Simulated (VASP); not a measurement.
# Si4BN3 (P1) in VASP: relaxation of cell and atoms with PBE

Aim: the relaxation of cell and atoms of Si4BN3 with PBE.

All numbers are computed with VASP 6.6.1; they aren't measurements. Logs are shortened: lines on timing, memory, paths and dates and some standing lists are left out, and cuts for length are marked.

### 1 The cell of the first run

The typed cell holds 16 atoms: a = 5.043 Å, b = 5.924 Å, c = 7.137 Å, α = 90.97°, β = 90.27°, γ = 90.20°.

### 2 Relaxation of cell and atoms, PBE

File INCAR:

```
SYSTEM = Si4BN3
PREC = Accurate
ENCUT = 600
EDIFF = 1E-6
ISMEAR = 0
SIGMA = 0.1
LREAL = Auto
LASPH = .True.
NELM = 100
ALGO = Normal
ISIF = 3
LWAVE = .False.
LCHARG = .False.
GGA = PE
IBRION = 2
NSW = 80
EDIFFG = -0.025
```

File KPOINTS:

```
Automatic mesh
0
Gamma
  4 2 2
  0 0 0
```

File POSCAR:

```
Si4BN3
1.0
   -0.0090181696     -0.0117321153      5.0427596903
    5.9236482207     -0.0496686676     -0.0104747014
   -0.0610187021      7.1363382820     -0.0167409474
Si B N
8 2 6
Direct
    0.9358970855     -0.0209398552      0.0742061709
    0.4297344715      1.0383831467      0.8936138740
    0.8510245926      0.6810511646      0.7334409100
    0.8933298478      0.2772088304      0.7286483558
    0.3591014938      0.5091805834      0.8854308779
    0.8723577146      0.5744442759      0.1344265616
    0.2974795868      0.7974168014      0.2376062834
    0.3630026720      0.1680058240      0.3035579788
   -0.0358356083     -0.0113952894      0.8109836870
    0.5535649167      0.4910356495      0.1690021252
    0.0151079655      0.4926272374      0.9206942360
    0.4833347354      0.3056554102      0.7696282309
    0.5507307493      0.7207777622      0.7780607290
    0.4983368153      0.0089763622      0.1048771630
   -0.0262359726      0.2110262540      0.2391193940
   -0.0009310655      0.7565458427      0.2167034224
```

Potentials or basis: VASP PAW PBE potentials, release 64 (Si, B, N).

Command:

```console
> cat potpaw_PBE.64/Si/POTCAR potpaw_PBE.64/B/POTCAR potpaw_PBE.64/N/POTCAR > POTCAR
> mpirun -np 1 vasp_std > vasp.out
```

OUTCAR:

```text
SYSTEM = Si4BN3
   PREC = Accurate
   ENCUT = 600
   EDIFF = 1E-6
   ISMEAR = 0
   LREAL = Auto
   LASPH = .True.
   NELM = 100
   ISIF = 3
   GGA = PE
   IBRION = 2
   NSW = 80
   EDIFFG = -0.025

 ion  position               nearest neighbor table
   1  0.936  0.979  0.074-  16 1.71  15 1.80   9 1.89  14 2.23   7 2.42   6 2.46   2 2.83   2 2.88
                             8 2.91   3 3.01   4 3.06
   2  0.430  0.038  0.894-  14 1.56  12 1.85  13 2.13   9 2.43   5 2.81   1 2.83   1 2.88   7 2.94
                             4 2.99   8 3.03
   3  0.851  0.681  0.733-  13 1.57  11 1.94   9 1.98   4 2.40   5 2.90   6 2.94   5 2.97   1 3.01

   4  0.893  0.277  0.729-   9 1.85  11 1.95  12 2.10   3 2.40   5 2.93   2 2.99   1 3.06
   5  0.359  0.509  0.885-  12 1.58  11 1.76  13 1.77  10 2.25   2 2.81   3 2.90   4 2.93   3 2.97
                             7 3.03   6 3.06
   6  0.872  0.574  0.134-  16 1.37  10 1.70  11 1.75  15 2.35   1 2.46   7 2.61   3 2.94   5 3.06

   7  0.297  0.797  0.238-  16 1.53  14 1.88   8 2.26  10 2.28   1 2.42   6 2.61   2 2.94   5 3.03

   8  0.363  0.168  0.304-  14 1.83  15 2.03   7 2.26  10 2.36   1 2.91   2 3.03
   9  0.964  0.989  0.811-   4 1.85   1 1.89   3 1.98   2 2.43
  10  0.554  0.491  0.169-   6 1.70   5 2.25   7 2.28   8 2.36
  11  0.015  0.493  0.921-   6 1.75   5 1.76   3 1.94   4 1.95
  12  0.483  0.306  0.770-   5 1.58   2 1.85   4 2.10
  13  0.551  0.721  0.778-   3 1.57   5 1.77   2 2.13
  14  0.498  0.009  0.105-   2 1.56   8 1.83   7 1.88   1 2.23
  15  0.974  0.211  0.239-   1 1.80   8 2.03   6 2.35
  16  0.999  0.757  0.217-   6 1.37   7 1.53   1 1.71

  LATTYP: Found a triclinic cell.
 ALAT       =     9.1973937497
 B/A-ratio  =     0.6440809071
 C/A-ratio  =     0.5482837355
 COS(alpha) =     0.0035369731
 COS(beta)  =     0.0058915731
 COS(gamma) =     0.6309444131

  Lattice vectors:

 A1 = (   5.8626295186,   7.0866696144,  -0.0272156488)
 A2 = (   5.9236482207,  -0.0496686676,  -0.0104747014)
 A3 = (   0.0090181696,   0.0117321153,  -5.0427596903)

Analysis of symmetry for initial positions (statically):
=====================================================================
 Subroutine PRICEL returns:
 Original cell was already a primitive cell.

 Routine SETGRP: Setting up the symmetry group for a
 triclinic supercell.

 Subroutine GETGRP returns: Found  1 space group operations
 (whereof  1 operations were pure point group operations)
 out of a pool of  2 trial point group operations.

The static configuration has the point symmetry C_1 .

Analysis of symmetry for dynamics (positions and initial velocities):
=====================================================================
 Subroutine PRICEL returns:
 Original cell was already a primitive cell.

 Routine SETGRP: Setting up the symmetry group for a
 triclinic supercell.

 Subroutine GETGRP returns: Found  1 space group operations
 (whereof  1 operations were pure point group operations)
 out of a pool of  2 trial point group operations.

The dynamic configuration has the point symmetry C_1 .

 Subroutine INISYM returns: Found  1 space group operations
 (whereof  1 operations are pure point group operations),
 and found     1 'primitive' translations

----------------------------------------------------------------------------------------

                                     Primitive cell

  volume of cell :     213.1562

  direct lattice vectors                    reciprocal lattice vectors
    -0.009018170 -0.011732115  5.042759690     0.000354587  0.000468232  0.198305839
     5.923648221 -0.049668668 -0.010474701     0.168827536  0.001444263  0.000305281
    -0.061018702  7.136338282 -0.016740947     0.001175617  0.140138708  0.000328139

  length of vectors
     5.042781402  5.923865709  7.136618780     0.198306709  0.168833989  0.140144023

  position of ions in fractional coordinates (direct lattice)
     0.935897086  0.979060145  0.074206171
     0.429734471  0.038383147  0.893613874
     0.851024593  0.681051165  0.733440910
     0.893329848  0.277208830  0.728648356
     0.359101494  0.509180583  0.885430878
     0.872357715  0.574444276  0.134426562
[... 8 lines left out ...]
     0.973764027  0.211026254  0.239119394
     0.999068935  0.756545843  0.216703422

  ion indices of the primitive-cell ions
   primitive index   ion index
                 1           1
                 2           2
                 3           3
                 4           4
                 5           5
                 6           6
[... 8 lines left out ...]
                15          15
                16          16

----------------------------------------------------------------------------------------

 KPOINTS: Automatic mesh

Automatic generation of k-mesh.
 Grid dimensions read from file:
 generate k-points for:    4    2    2

 Generating k-lattice:

  Cartesian coordinates                     Fractional coordinates (reciprocal lattice)
     0.000088647  0.000117058  0.049576460     0.250000000  0.000000000  0.000000000
     0.084413768  0.000722131  0.000152641     0.000000000  0.500000000  0.000000000
     0.000587808  0.070069354  0.000164069    -0.000000000  0.000000000  0.500000000

  Length of vectors
     0.049576677  0.084416995  0.070072012

  Shift w.r.t. Gamma in fractional coordinates (k-lattice)
     0.000000000  0.000000000  0.000000000

 Subroutine IBZKPT returns following result:
 ===========================================

 Found     12 irreducible k-points:

 Following reciprocal coordinates:
            Coordinates               Weight
  0.000000  0.000000  0.000000      1.000000
  0.250000  0.000000  0.000000      2.000000
  0.500000  0.000000  0.000000      1.000000
  0.000000  0.500000 -0.000000      1.000000
  0.250000  0.500000 -0.000000      2.000000
  0.500000  0.500000 -0.000000      1.000000
 -0.000000  0.000000  0.500000      1.000000
  0.250000  0.000000  0.500000      2.000000
  0.500000  0.000000  0.500000      1.000000
  0.000000  0.500000  0.500000      1.000000
  0.250000  0.500000  0.500000      2.000000
  0.500000  0.500000  0.500000      1.000000
   k-points           NKPTS =     12   k-points in BZ     NKDIM =     12   number of bands    NBANDS=     43
   number of dos      NEDOS =    301   number of ions     NIONS =     16
   total plane-waves  NPLWV = 115200
   dimension x,y,z NGX =    40 NGY =   48 NGZ =   60
   dimension x,y,z NGXF=    80 NGYF=   96 NGZF=  120
   ions per type =               8   2   6
   NGX,Y,Z   is equivalent  to a cutoff of  13.19, 13.47, 13.98 a.u.
   NGXF,Y,Z  is equivalent  to a cutoff of  26.37, 26.94, 27.95 a.u.
 SYSTEM =  Si4BN3
   PREC   = accura    normal or accurate (medium, high low for compatibility)
   ISTART =      0    job   : 0-new  1-cont  2-samecut
   ICHARG =      2    charge: 1-file 2-atom 10-const
   ISPIN  =      1    spin polarized calculation?
   LNONCOLLINEAR =      F non collinear calculations
   LSORBIT =      F    spin-orbit coupling
   LASPH  =      T    aspherical Exc in radial PAW
   ENCUT  =  600.0 eV  44.10 Ry    6.64 a.u.  10.07 11.83 14.25*2*pi/ulx,y,z
   NELM   =    100;   NELMIN=  2; NELMDL= -5     # of ELM steps
   EDIFF  = 0.1E-05   stopping-criterion for ELM
   LREAL  =      T    real-space projection
   EDIFFG = -.3E-01   stopping-criterion for IOM
   NSW    =     80    number of steps for IOM
   IBRION =      2    ionic relax: 0-MD 1-quasi-New 2-CG
   NFREE  =      1    steps in history (QN), initial steepest desc. (CG)
   ISIF   =      3    stress and relaxation
   ISYM   =      2    0-nonsym 1-usesym 2-fastsym
   POTIM  = 0.5000    time-step for ionic-motion
   TEBEG  =    0.0;   TEEND  =   0.0 temperature during run
   PSTRESS=    0.0 pullay stress
   NELECT =      68.0000    total number of electrons
   NUPDOWN=      -1.0000    fix difference up-down
   EMIN   =  10.00;   EMAX   =-10.00  energy-range for DOS
   EFERMI =   0.00;   METHOD = LEGACY
   ISMEAR =     0;   SIGMA  =   0.10  broadening in eV -4-tet -1-fermi 0-gaus
   EFERMI_NEDOS =   21; number of points for ismear=-14 and -15
   IALGO  =     38    algorithm
   IMIX   =      4    mixing-type and parameters
     AMIX     =   0.40;   BMIX     =  1.00
     AMIX_MAG =   1.60;   BMIX_MAG =  1.00
  volume/ion in A,a.u.               =      13.32        89.90
  Fermi-wavevector in a.u.,A,eV,Ry     =   1.118609  2.113865 17.024792  1.251287
  Thomas-Fermi vector in A             =   2.255242
   LORBIT       =      0    0 simple, 1 ext, 2 COOP (PROOUT), +10 PAW based schemes
   GGA     = PE    functional components
   LHFCALC =     F    Hartree Fock is set to
   AEXX    =    0.0000 exact exchange contribution
   IVDW    =     0    specifies the selected vdW correction
   LEPSILON=     F    determine dielectric tensor
   LRPA    =     F    only Hartree local field effects (RPA)
 conjugate gradient relaxation of ions
 non-spin polarized calculation
 Gauss-broadening in eV      SIGMA  =   0.10
  energy-cutoff  :      600.00
  volume of cell :      213.16
 maximum number of plane-waves:      7150
   NGX = 21   NGY = 23   NGZ = 29

--------------------------------------- Ionic step        1  -------------------------------------------

 number of electron      68.0000004 magnetization

 Free energy of the ion-electron system (eV)
  ---------------------------------------------------
  ext. energy  EPLUGINS =         0.00000000
  ---------------------------------------------------
  free energy    TOTEN  =       -98.06357461 eV

  energy without entropy =      -98.06103347  energy(sigma->0) =      -98.06230404

------------------------ aborting loop because EDIFF is reached ----------------------------------------

  FORCE on cell =-STRESS in cart. coord.  units (eV):
  Direction    XX          YY          ZZ          XY          YZ          ZX
  --------------------------------------------------------------------------------------
  -------------------------------------------------------------------------------------
  Total       24.6688179     19.3685090     32.7737619     10.5712502      8.4816432     15.9065681
  in kB      185.4218339    145.5823489    246.3422065     79.4582296     63.7518122    119.5608577
  external PRESSURE =     192.4487964 kB  Pullay stress =       0.0000000 kB
[... 131 lines left out ...]
  FREE ENERGIE OF THE ION-ELECTRON SYSTEM (eV)
  ---------------------------------------------------
  free  energy   TOTEN  =      -101.1054667209 eV

  energy  without entropy=     -101.0806731200  energy(sigma->0) =     -101.09306992

[... ionic steps 4 to 28 ...]

--------------------------------------- Ionic step       29  -------------------------------------------

 number of electron      67.9999996 magnetization

------------------------ aborting loop because EDIFF is reached ----------------------------------------
[... 95 lines left out ...]
--------------------------------------- Ionic step       31  -------------------------------------------

 number of electron      67.9999996 magnetization

 Free energy of the ion-electron system (eV)
  ---------------------------------------------------
  ext. energy  EPLUGINS =         0.00000000
  ---------------------------------------------------
  free energy    TOTEN  =      -112.16909184 eV

  energy without entropy =     -112.16909184  energy(sigma->0) =     -112.16909184

 E-fermi :   6.5002     XC(G=0):  -9.8972

 val. band max:        6.0776137811   @ k =  -0.0000   0.0000   0.5000
 cond. band min:       6.9219012342   @ k =   0.5000   0.0000   0.5000
 fundamental gap:      0.8442874530
 Fermi energy:         6.5001682112

 k-point     1 :       0.0000    0.0000    0.0000
  band No.  band energies     occupation
      1     -12.4078      2.00000
      2     -11.2384      2.00000
      3     -10.7635      2.00000
      4      -9.8759      2.00000
      5      -9.6501      2.00000
      6      -9.5887      2.00000
[... 584 lines left out ...]
  FREE ENERGIE OF THE ION-ELECTRON SYSTEM (eV)
  ---------------------------------------------------
  free  energy   TOTEN  =      -112.1690918355 eV

  energy  without entropy=     -112.1690918354  energy(sigma->0) =     -112.16909184

 reached required accuracy - stopping structural energy minimisation
```

Run time: 24 min. Hardware: 1 thread of Intel Xeon 6975P-C (Granite Rapids), shared host; peak memory 0.39 GiB.

What came out:

```yaml
Free_energy: -112.1691 eV
Relaxed_volume: 13.20 Å³/atom
Relaxed_cell: a = 5.058 Å, b = 5.862 Å, c = 7.122 Å, α = 89.81°, β = 89.02°, γ = 89.99°
Space_group_after_relaxing_to_0.1_Å: Pm (No. 6)
Energy_gained_by_relaxing: 881.6 meV/atom
Ionic_steps: 31
Pressure_after_relaxing: 0.0 GPa
Largest_force_after_relaxing: 0.016 eV/Å
Band_gap_on_the_k_mesh: 0.84 eV (least direct gap 1.04 eV)
```

Forces in eV/Å, atoms in the order of the input:
```
Si  -0.002 -0.005  0.003
Si  -0.001  0.003 -0.006
Si  -0.002  0.000  0.001
Si   0.002  0.015 -0.003
Si  -0.006 -0.002  0.011
Si  -0.004 -0.001 -0.004
Si   0.006 -0.005 -0.012
Si   0.001  0.000 -0.004
B   -0.005  0.010 -0.002
B    0.000 -0.002  0.004
N   -0.001 -0.010 -0.003
N    0.013  0.006  0.008
N    0.001 -0.003  0.011
N    0.003  0.009  0.001
N    0.004 -0.010 -0.004
N   -0.008 -0.004  0.000
```

Step by step:
| step | energy change (eV) | largest force (eV/Å) | pressure (GPa) | volume (Å³) |
| --- | --- | --- | --- | --- |
| 1 | 0.0000 | 21.8175 | 19.24 | 213.16 |
| 2 | -0.8476 | 7.3444 | -12.27 | 265.45 |
| 3 | -3.0419 | 6.3867 | -12.26 | 256.58 |
| 4 | -4.7693 | 5.6596 | -11.88 | 249.45 |
| 5 | -7.7426 | 7.1920 | -6.75 | 230.94 |
| 6 | -7.7721 | 7.2930 | -4.36 | 227.12 |
| 7 | -11.7939 | 3.9032 | -5.82 | 221.79 |
| 8 | -11.8479 | 3.6250 | -6.38 | 222.38 |
| 9 | -12.8169 | 5.1676 | 6.11 | 206.14 |
| 10 | -13.2356 | 3.0008 | 0.32 | 211.48 |
| 11 | -13.8079 | 1.6163 | 1.15 | 209.71 |
| 12 | -13.8152 | 1.3243 | 0.97 | 209.89 |
| 13 | -13.9869 | 0.8253 | -0.52 | 211.25 |
| 14 | -13.9889 | 0.7859 | -0.40 | 211.12 |
| 15 | -14.0520 | 0.4142 | 0.15 | 210.67 |
| 16 | -14.0539 | 0.5321 | 0.28 | 210.58 |
| 17 | -14.0807 | 0.3013 | 0.09 | 210.93 |
| 18 | -14.0810 | 0.3062 | 0.07 | 210.97 |
| 19 | -14.0947 | 0.1632 | -0.26 | 211.28 |
| 20 | -14.0950 | 0.1737 | -0.31 | 211.33 |
| 21 | -14.1004 | 0.1241 | 0.10 | 210.80 |
| 22 | -14.1004 | 0.1341 | 0.12 | 210.76 |
| 23 | -14.1029 | 0.0827 | 0.09 | 210.81 |
| 24 | -14.1031 | 0.0991 | 0.09 | 210.82 |
| 25 | -14.1045 | 0.0595 | -0.05 | 211.05 |
| 26 | -14.1046 | 0.0600 | -0.06 | 211.07 |
| 27 | -14.1052 | 0.0419 | 0.03 | 211.04 |
| 28 | -14.1052 | 0.0413 | 0.03 | 211.04 |
| 29 | -14.1054 | 0.0320 | 0.01 | 211.10 |
| 30 | -14.1054 | 0.0276 | 0.01 | 211.09 |
| 31 | -14.1055 | 0.0161 | 0.01 | 211.13 |

Final structure:
```
Si B N
1.0
     0.00024    0.04366    5.05799
     5.86154    0.01056    0.00063
     0.01081    7.12187    0.06077
Si B N
8 2 6
Direct
  0.87348 0.99977 0.09264
  0.39504 0.00055 0.85174
  0.86150 0.70468 0.72858
  0.86144 0.29755 0.72797
  0.37793 0.50025 0.90729
  0.88807 0.49951 0.14831
  0.34852 0.79530 0.27187
  0.34847 0.20240 0.27177
  0.00999 0.00088 0.81545
  0.50121 0.49920 0.18449
  0.01396 0.50037 0.90541
  0.51791 0.26909 0.78229
  0.51798 0.73241 0.78264
  0.50937 0.99960 0.09463
  0.00754 0.23075 0.21757
  0.00761 0.76770 0.21735
```

Levels at points of the mesh, in eV from the valence-band top:
```
           k point  band 30  band 31  band 32  band 33  band 34  band 35  band 36  band 37  band 38  band 39
(0.00, 0.00, 0.00)    -1.84    -1.73    -1.50    -0.90    -0.63     1.57     1.84     2.38     2.72     3.08
(0.50, 0.00, 0.00)    -2.35    -1.67    -1.65    -1.11    -1.07     1.26     1.36     2.61     2.63     3.28
(0.00, 0.50, 0.00)    -2.34    -1.64    -1.63    -0.84    -0.81     1.62     1.65     2.90     2.91     3.39
(0.50, 0.50, 0.00)    -2.53    -2.06    -2.04    -1.52    -1.49     1.62     1.66     3.03     3.04     3.42
(0.00, 0.00, 0.50)    -1.96    -1.91    -1.60    -0.96     0.00     1.04     2.18     2.73     2.92     3.10
(0.50, 0.00, 0.50)    -2.53    -1.90    -1.86    -0.71    -0.69     0.84     0.92     2.85     2.87     3.01
(0.00, 0.50, 0.50)    -2.61    -1.34    -1.32    -0.88    -0.86     1.95     1.99     2.56     2.59     3.41
(0.50, 0.50, 0.50)    -2.53    -2.38    -2.38    -1.36    -1.34     1.75     1.79     2.99     3.02     3.56
```

Caveat: the k points lie up to 0.54 Å⁻¹ apart in the final cell. A k mesh can miss the band edges.
